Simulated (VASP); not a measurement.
# AgCl (Pm-3m) in VASP: settings compared

AgCl is run at these levels: LDA, r2SCAN; tasks: single point.

Program: VASP 6.6.1. These are calculated values, not measurements. Logs are shortened: lines on timing, memory, paths and dates and some standing lists are left out, and cuts for length are marked.

## Step 1: The cell of the first run

Symmetry: Pm-3m, No. 221, cubic system. Conventional cell: a = 3.396 Å, b = 3.396 Å, c = 3.396 Å, α = 90.00°, β = 90.00°, γ = 90.00°. Within 3.9 Å of Ag (site symmetry m-3m) lie 8 Cl at 2.94 Å and 6 Ag at 3.40 Å. Within 3.9 Å of Cl (site symmetry m-3m) lie 8 Ag at 2.94 Å and 6 Cl at 3.40 Å.

## Step 2: Single point, LDA

Contents of INCAR:

```
SYSTEM = AgCl
PREC = Accurate
ENCUT = 520
EDIFF = 1E-7
ISMEAR = 0
SIGMA = 0.01
LREAL = .FALSE.
LASPH = .TRUE.
NELM = 80
ALGO = Normal
ISIF = 2
LWAVE = .FALSE.
LCHARG = .FALSE.
NBANDS = 16
```

Contents of KPOINTS:

```
Automatic mesh
0
G
  8 8 8
  0 0 0
```

Contents of POSCAR:

```
AgCl
1.0
    3.3955880235      0.0000000000      0.0000000000
    0.0000000000      3.3955880235      0.0000000000
    0.0000000000      0.0000000000      3.3955880235
Ag Cl
1 1
Direct
    0.0000000000      0.0000000000      0.0000000000
    0.5000000000      0.5000000000      0.5000000000
```

Potentials or basis: VASP PAW LDA potentials, release 64 (Ag, Cl).

Run with:

```bash
cat potpaw_LDA.64/Ag/POTCAR potpaw_LDA.64/Cl/POTCAR > POTCAR
mpirun -np 1 vasp_std > vasp.out
```

OUTCAR:

```text
SYSTEM = AgCl
   PREC = Accurate
   ENCUT = 520
   EDIFF = 1E-7
   ISMEAR = 0
   LREAL = .FALSE.
   LASPH = .TRUE.
   NELM = 80
   ISIF = 2

 ion  position               nearest neighbor table
   1  0.000  0.000  0.000-   2 2.94   2 2.94   2 2.94   2 2.94   2 2.94   2 2.94   2 2.94   2 2.94

   2  0.500  0.500  0.500-   1 2.94   1 2.94   1 2.94   1 2.94   1 2.94   1 2.94   1 2.94   1 2.94

  LATTYP: Found a simple cubic cell.
 ALAT       =     3.3955880235

  Lattice vectors:

 A1 = (   3.3955880235,   0.0000000000,   0.0000000000)
 A2 = (   0.0000000000,   3.3955880235,   0.0000000000)
 A3 = (   0.0000000000,   0.0000000000,   3.3955880235)

Analysis of symmetry for initial positions (statically):
=====================================================================
 Subroutine PRICEL returns:
 Original cell was already a primitive cell.

 Routine SETGRP: Setting up the symmetry group for a
 simple cubic supercell.

 Subroutine GETGRP returns: Found 48 space group operations
 (whereof 48 operations were pure point group operations)
 out of a pool of 48 trial point group operations.

The static configuration has the point symmetry O_h .

Analysis of symmetry for dynamics (positions and initial velocities):
=====================================================================
 Subroutine PRICEL returns:
 Original cell was already a primitive cell.

 Routine SETGRP: Setting up the symmetry group for a
 simple cubic supercell.

 Subroutine GETGRP returns: Found 48 space group operations
 (whereof 48 operations were pure point group operations)
 out of a pool of 48 trial point group operations.

The dynamic configuration has the point symmetry O_h .

 Subroutine INISYM returns: Found 48 space group operations
 (whereof 48 operations are pure point group operations),
 and found     1 'primitive' translations

----------------------------------------------------------------------------------------

                                     Primitive cell

  volume of cell :      39.1512

  direct lattice vectors                    reciprocal lattice vectors
     3.395588024  0.000000000  0.000000000     0.294499802  0.000000000  0.000000000
     0.000000000  3.395588024  0.000000000     0.000000000  0.294499802  0.000000000
     0.000000000  0.000000000  3.395588024     0.000000000  0.000000000  0.294499802

  length of vectors
     3.395588024  3.395588024  3.395588024     0.294499802  0.294499802  0.294499802

  position of ions in fractional coordinates (direct lattice)
     0.000000000  0.000000000  0.000000000
     0.500000000  0.500000000  0.500000000

  ion indices of the primitive-cell ions
   primitive index   ion index
                 1           1
                 2           2

----------------------------------------------------------------------------------------

 KPOINTS: Automatic mesh

Automatic generation of k-mesh.
 Grid dimensions read from file:
 generate k-points for:    8    8    8

 Generating k-lattice:

  Cartesian coordinates                     Fractional coordinates (reciprocal lattice)
     0.036812475  0.000000000  0.000000000     0.125000000  0.000000000  0.000000000
     0.000000000  0.036812475  0.000000000     0.000000000  0.125000000  0.000000000
     0.000000000  0.000000000  0.036812475     0.000000000  0.000000000  0.125000000

  Length of vectors
     0.036812475  0.036812475  0.036812475

  Shift w.r.t. Gamma in fractional coordinates (k-lattice)
     0.000000000  0.000000000  0.000000000

 Subroutine IBZKPT returns following result:
 ===========================================

 Found     35 irreducible k-points:

 Following reciprocal coordinates:
            Coordinates               Weight
  0.000000  0.000000  0.000000      1.000000
  0.125000  0.000000  0.000000      6.000000
  0.250000  0.000000  0.000000      6.000000
  0.375000  0.000000  0.000000      6.000000
  0.500000  0.000000  0.000000      3.000000
  0.125000  0.125000  0.000000     12.000000
[... 16 lines left out ...]
  0.375000  0.375000  0.125000     24.000000
  0.500000  0.375000  0.125000     24.000000
 [... further k-points ...]
   k-points           NKPTS =     35   k-points in BZ     NKDIM =     35   number of bands    NBANDS=     16
   number of dos      NEDOS =    301   number of ions     NIONS =      2
   total plane-waves  NPLWV =  21952
   dimension x,y,z NGX =    28 NGY =   28 NGZ =   28
   dimension x,y,z NGXF=    56 NGYF=   56 NGZF=   56
   ions per type =               1   1
   NGX,Y,Z   is equivalent  to a cutoff of  13.71, 13.71, 13.71 a.u.
   NGXF,Y,Z  is equivalent  to a cutoff of  27.42, 27.42, 27.42 a.u.
 SYSTEM =  AgCl
   PREC   = accura    normal or accurate (medium, high low for compatibility)
   ISTART =      0    job   : 0-new  1-cont  2-samecut
   ICHARG =      2    charge: 1-file 2-atom 10-const
   ISPIN  =      1    spin polarized calculation?
   LNONCOLLINEAR =      F non collinear calculations
   LSORBIT =      F    spin-orbit coupling
   LASPH  =      T    aspherical Exc in radial PAW
   ENCUT  =  520.0 eV  38.22 Ry    6.18 a.u.   6.31  6.31  6.31*2*pi/ulx,y,z
   NELM   =     80;   NELMIN=  2; NELMDL= -5     # of ELM steps
   EDIFF  = 0.1E-06   stopping-criterion for ELM
   LREAL  =      F    real-space projection
   EDIFFG = 0.1E-05   stopping-criterion for IOM
   NSW    =      0    number of steps for IOM
   IBRION =     -1    ionic relax: 0-MD 1-quasi-New 2-CG
   NFREE  =      0    steps in history (QN), initial steepest desc. (CG)
   ISIF   =      2    stress and relaxation
   ISYM   =      2    0-nonsym 1-usesym 2-fastsym
   POTIM  = 0.5000    time-step for ionic-motion
   TEBEG  =    0.0;   TEEND  =   0.0 temperature during run
   PSTRESS=    0.0 pullay stress
   NELECT =      18.0000    total number of electrons
   NUPDOWN=      -1.0000    fix difference up-down
   EMIN   =  10.00;   EMAX   =-10.00  energy-range for DOS
   EFERMI =   0.00;   METHOD = LEGACY
   ISMEAR =     0;   SIGMA  =   0.01  broadening in eV -4-tet -1-fermi 0-gaus
   EFERMI_NEDOS =   21; number of points for ismear=-14 and -15
   IALGO  =     38    algorithm
   IMIX   =      4    mixing-type and parameters
     AMIX     =   0.40;   BMIX     =  1.00
     AMIX_MAG =   1.60;   BMIX_MAG =  1.00
  volume/ion in A,a.u.               =      19.58       132.10
  Fermi-wavevector in a.u.,A,eV,Ry     =   1.263525  2.387717 21.721656  1.596497
  Thomas-Fermi vector in A             =   2.396878
   LORBIT       =      0    0 simple, 1 ext, 2 COOP (PROOUT), +10 PAW based schemes
   GGA     = CA    functional components
   LHFCALC =     F    Hartree Fock is set to
   AEXX    =    0.0000 exact exchange contribution
   IVDW    =     0    specifies the selected vdW correction
   LEPSILON=     F    determine dielectric tensor
   LRPA    =     F    only Hartree local field effects (RPA)
 non-spin polarized calculation
 Gauss-broadening in eV      SIGMA  =   0.01
  energy-cutoff  :      520.00
  volume of cell :       39.15
 maximum number of plane-waves:      1074
 NGX is ok and might be reduce to    28

 number of electron      18.0000002 magnetization

 Free energy of the ion-electron system (eV)
  ---------------------------------------------------
  ext. energy  EPLUGINS =         0.00000000
  ---------------------------------------------------
  free energy    TOTEN  =        -6.45614346 eV

  energy without entropy =       -6.45614346  energy(sigma->0) =       -6.45614346

 E-fermi :   4.1500     XC(G=0): -11.0037

 val. band max:        4.1083840840   @ k =   0.5000   0.0000   0.0000
 cond. band min:       4.4269635675   @ k =   0.0000   0.0000   0.0000
 fundamental gap:      0.3185794835
 Fermi energy:         4.1499599878

 k-point     1 :       0.0000    0.0000    0.0000
  band No.  band energies     occupation
      1     -10.5959      2.00000
      2       1.1429      2.00000
      3       1.1429      2.00000
      4       2.1766      2.00000
      5       2.1766      2.00000
      6       2.1766      2.00000
[... 8 lines left out ...]
     15      17.7009      0.00000
     16      20.5794      0.00000

 k-point     2 :       0.1250    0.0000    0.0000
  band No.  band energies     occupation
      1     -10.5255      2.00000
      2       0.9159      2.00000
      3       1.1665      2.00000
      4       1.7883      2.00000
      5       1.7883      2.00000
      6       2.0035      2.00000
[... 8 lines left out ...]
     15      17.3124      0.00000
     16      20.5083      0.00000

 k-point     3 :       0.2500    0.0000    0.0000
  band No.  band energies     occupation
      1     -10.3459      2.00000
      2      -0.0666      2.00000
      3       1.2243      2.00000
      4       1.3872      2.00000
      5       1.3872      2.00000
      6       2.0776      2.00000
[... 8 lines left out ...]
     15      17.8082      0.00000
     16      20.3392      0.00000

 k-point     4 :       0.3750    0.0000    0.0000
  band No.  band energies     occupation
      1     -10.1504      2.00000
      2      -0.9578      2.00000
      3       1.1270      2.00000
      4       1.1270      2.00000
      5       1.2834      2.00000
      6       2.2244      2.00000
[... 8 lines left out ...]
     15      19.9815      0.00000
     16      20.1739      0.00000
[... 324 lines left out ...]
 k-point    22 :       0.5000    0.2500    0.1250
  band No.  band energies     occupation
      1      -9.8532      2.00000
      2      -0.6045      2.00000
      3       0.5138      2.00000
      4       1.5739      2.00000
      5       1.6079      2.00000
      6       2.0016      2.00000
[... 8 lines left out ...]
     15      17.9797      0.00000
     16      20.8860      0.00000

 k-point    23 :       0.3750    0.3750    0.1250
  band No.  band energies     occupation
      1      -9.7872      2.00000
      2      -0.0896      2.00000
      3       0.2278      2.00000
      4       1.3898      2.00000
      5       1.7148      2.00000
      6       1.9142      2.00000
[... 8 lines left out ...]
     15      18.2708      0.00000
     16      19.9440      0.00000

 k-point    24 :       0.5000    0.3750    0.1250
  band No.  band energies     occupation
      1      -9.7287      2.00000
      2      -0.1452      2.00000
      3       0.2223      2.00000
      4       1.5280      2.00000
      5       1.5812      2.00000
      6       1.9866      2.00000
[... 8 lines left out ...]
     15      18.3630      0.00000
     16      19.3876      0.00000

 [... further k-points ...]

------------------------ aborting loop because EDIFF is reached ----------------------------------------

  FORCE on cell =-STRESS in cart. coord.  units (eV):
  Direction    XX          YY          ZZ          XY          YZ          ZX
  --------------------------------------------------------------------------------------
  -------------------------------------------------------------------------------------
  Total       -1.5452200     -1.5452200     -1.5452200      0.0000000      0.0000000      0.0000000
  in kB      -63.2347662    -63.2347662    -63.2347662      0.0000000      0.0000000      0.0000000
  external PRESSURE =     -63.2347662 kB  Pullay stress =       0.0000000 kB

 VOLUME and BASIS-vectors are now :
 -----------------------------------------------------------------------------
  energy-cutoff  :      520.00
  volume of cell :       39.15
      direct lattice vectors                 reciprocal lattice vectors
     3.395588024  0.000000000  0.000000000     0.294499802  0.000000000  0.000000000
     0.000000000  3.395588024  0.000000000     0.000000000  0.294499802  0.000000000
     0.000000000  0.000000000  3.395588024     0.000000000  0.000000000  0.294499802

 POSITION                                       TOTAL-FORCE (eV/Angst)
 -----------------------------------------------------------------------------------
      0.00000      0.00000      0.00000         0.000000      0.000000      0.000000
      1.69779      1.69779      1.69779         0.000000      0.000000      0.000000
 -----------------------------------------------------------------------------------
    total drift:                               -0.000000      0.000000      0.000000

  FREE ENERGIE OF THE ION-ELECTRON SYSTEM (eV)
  ---------------------------------------------------
  free  energy   TOTEN  =        -6.4561434632 eV

  energy  without entropy=       -6.4561434632  energy(sigma->0) =       -6.45614346
```

Wall time 20 s (1 thread of AMD EPYC 9755, shared host); peak memory 0.12 GiB.

What came out:

```
Free energy            : -6.4561 eV
Pressure               : -6.3 GPa
Band gap on the k mesh : 0.32 eV (least direct gap 1.94 eV)
```

Levels at points of the mesh, in eV from the valence-band top:
```csv
k point,band 6,band 7,band 8,band 9,band 10,band 11,band 12,band 13
"(0.00, 0.00, 0.00)",-1.93,-1.62,-1.62,-1.62,0.32,9.25,9.25,13.59
"(0.50, 0.00, 0.00)",-1.88,-1.53,0.00,0.00,4.65,5.47,9.13,9.80
"(0.50, 0.50, 0.00)",-2.25,-2.25,-1.60,-0.94,2.53,8.81,8.81,10.50
"(0.50, 0.50, 0.50)",-1.58,-0.19,-0.19,-0.19,4.42,4.42,4.42,6.60
```

Caveat: the cell stands under tension; the structure was generated, so it needn't be the stable form of AgCl; semilocal functionals underestimate gaps, and a narrow one can read as zero. A k mesh can miss the band edges.

## Step 3: Single point, r2SCAN

POSCAR is that of step 2.

Contents of INCAR.step1:

```
PREC     = Accurate       # precision mode
ENCUT    = 520            # plane-wave cutoff, eV
ISMEAR   = 0              # smearing method
SIGMA    = 0.01           # smearing width, eV
LREAL    = F              # projectors in reciprocal space
LASPH    = T              # aspherical terms in the spheres
NELM     = 80             # most SCF steps
NBANDS   = 16             # bands
GGA      = PE             # functional
ALGO     = Normal         # electronic algorithm
EDIFF    = 1E-4           # SCF threshold, eV
LWAVE    = T              # write WAVECAR
LCHARG   = F              # write CHGCAR
```

Contents of INCAR.step2:

```
PREC     = Accurate       # precision mode
ENCUT    = 520            # plane-wave cutoff, eV
EDIFF    = 1E-6           # SCF threshold, eV
ISMEAR   = 0              # smearing method
SIGMA    = 0.01           # smearing width, eV
LREAL    = F              # projectors in reciprocal space
LASPH    = T              # aspherical terms in the spheres
NELM     = 80             # most SCF steps
ALGO     = Normal         # electronic algorithm
ISIF     = 2              # what is computed and relaxed
LWAVE    = F              # write WAVECAR
LCHARG   = T              # write CHGCAR
METAGGA  = R2SCAN         # meta-GGA
LMIXTAU  = T            
LELF     = T              # ELF
LVHAR    = T            
NBANDS   = 16             # bands
ISTART   = 1
```

Contents of KPOINTS:

```
Automatic mesh
0
Gamma
  8 8 8
```

Potentials or basis: VASP PAW PBE potentials, release 64 (Ag, Cl).

Run with:

```bash
cat potpaw_PBE.64/Ag/POTCAR potpaw_PBE.64/Cl/POTCAR > POTCAR
cp INCAR.step1 INCAR
mpirun -np 1 vasp_std > vasp.out
cp INCAR.step2 INCAR
mpirun -np 1 vasp_std > vasp.out
```

OUTCAR:

```text
PREC = Accurate
   ENCUT = 520
   EDIFF = 1E-6
   ISMEAR = 0
   LREAL = F
   LASPH = T
   NELM = 80
   ISIF = 2
   METAGGA = R2SCAN
   ISTART = 1

 ion  position               nearest neighbor table
   1  0.000  0.000  0.000-   2 2.94   2 2.94   2 2.94   2 2.94   2 2.94   2 2.94   2 2.94   2 2.94

   2  0.500  0.500  0.500-   1 2.94   1 2.94   1 2.94   1 2.94   1 2.94   1 2.94   1 2.94   1 2.94

  LATTYP: Found a simple cubic cell.
 ALAT       =     3.3955880235

  Lattice vectors:

 A1 = (   3.3955880235,   0.0000000000,   0.0000000000)
 A2 = (   0.0000000000,   3.3955880235,   0.0000000000)
 A3 = (   0.0000000000,   0.0000000000,   3.3955880235)

Analysis of symmetry for initial positions (statically):
=====================================================================
 Subroutine PRICEL returns:
 Original cell was already a primitive cell.

 Routine SETGRP: Setting up the symmetry group for a
 simple cubic supercell.

 Subroutine GETGRP returns: Found 48 space group operations
 (whereof 48 operations were pure point group operations)
 out of a pool of 48 trial point group operations.

[... 162 lines left out ...]

 E-fermi :   4.1609     XC(G=0): -11.0633

 val. band max:        4.0103132010   @ k =   0.5000   0.0000   0.0000
 cond. band min:       5.1967712649   @ k =   0.0000   0.0000   0.0000
 fundamental gap:      1.1864580639
 Fermi energy:         4.1609031114

 k-point     1 :       0.0000    0.0000    0.0000
  band No.  band energies     occupation
      1     -11.3856      2.00000
      2       1.1798      2.00000
      3       1.1798      2.00000
      4       2.1701      2.00000
      5       2.1701      2.00000
      6       2.1701      2.00000
[... 433 lines left out ...]
      3       0.1316      2.00000
      4       1.4879      2.00000
      5       1.6179      2.00000
      6       1.9823      2.00000
[... 8 lines left out ...]
     15      19.1320      0.00000
     16      20.2326      0.00000

 [... further k-points ...]

------------------------ aborting loop because EDIFF is reached ----------------------------------------

  FORCE on cell =-STRESS in cart. coord.  units (eV):
  Direction    XX          YY          ZZ          XY          YZ          ZX
  --------------------------------------------------------------------------------------
  -------------------------------------------------------------------------------------
  Total       -0.0303283     -0.0303283     -0.0303283     -0.0000000      0.0000000      0.0000000
  in kB       -1.2411195     -1.2411195     -1.2411195     -0.0000000      0.0000000      0.0000000
  external PRESSURE =      -1.2411195 kB  Pullay stress =       0.0000000 kB

 VOLUME and BASIS-vectors are now :
 -----------------------------------------------------------------------------
  energy-cutoff  :      520.00
  volume of cell :       39.15
      direct lattice vectors                 reciprocal lattice vectors
     3.395588024  0.000000000  0.000000000     0.294499802  0.000000000  0.000000000
     0.000000000  3.395588024  0.000000000     0.000000000  0.294499802  0.000000000
     0.000000000  0.000000000  3.395588024     0.000000000  0.000000000  0.294499802

 POSITION                                       TOTAL-FORCE (eV/Angst)
 -----------------------------------------------------------------------------------
      0.00000      0.00000      0.00000         0.000000      0.000000      0.000000
      1.69779      1.69779      1.69779         0.000000      0.000000      0.000000
 -----------------------------------------------------------------------------------
    total drift:                                0.000000      0.000000      0.000000

  FREE ENERGIE OF THE ION-ELECTRON SYSTEM (eV)
  ---------------------------------------------------
  free  energy   TOTEN  =       -28.4002474112 eV

  energy  without entropy=      -28.4002474112  energy(sigma->0) =      -28.40024741
```

OUTCAR.step1:

```text
PREC = Accurate
   ENCUT = 520
   ISMEAR = 0
   LREAL = F
   LASPH = T
[... 678 lines left out ...]
 -----------------------------------------------------------------------------------
      0.00000      0.00000      0.00000         0.000000      0.000000      0.000000
      1.69779      1.69779      1.69779         0.000000      0.000000      0.000000
 -----------------------------------------------------------------------------------
    total drift:                                0.000000      0.000000      0.000000

  FREE ENERGIE OF THE ION-ELECTRON SYSTEM (eV)
  ---------------------------------------------------
  free  energy   TOTEN  =        -5.1165989724 eV

  energy  without entropy=       -5.1165989724  energy(sigma->0) =       -5.11659897
```

Wall time 76 s (1 thread of AMD EPYC 9755, shared host); peak memory 0.14 GiB.

Results:

| Property | Result |
| --- | --- |
| Free energy | -28.4002 eV |
| Pressure | -0.1 GPa |
| Band gap on the k mesh | 1.19 eV (least direct gap 2.86 eV) |

Caveat: the structure was generated, so it needn't be the stable form of AgCl; the PAW data sets were made with another functional, which shifts forces and pressure a little.
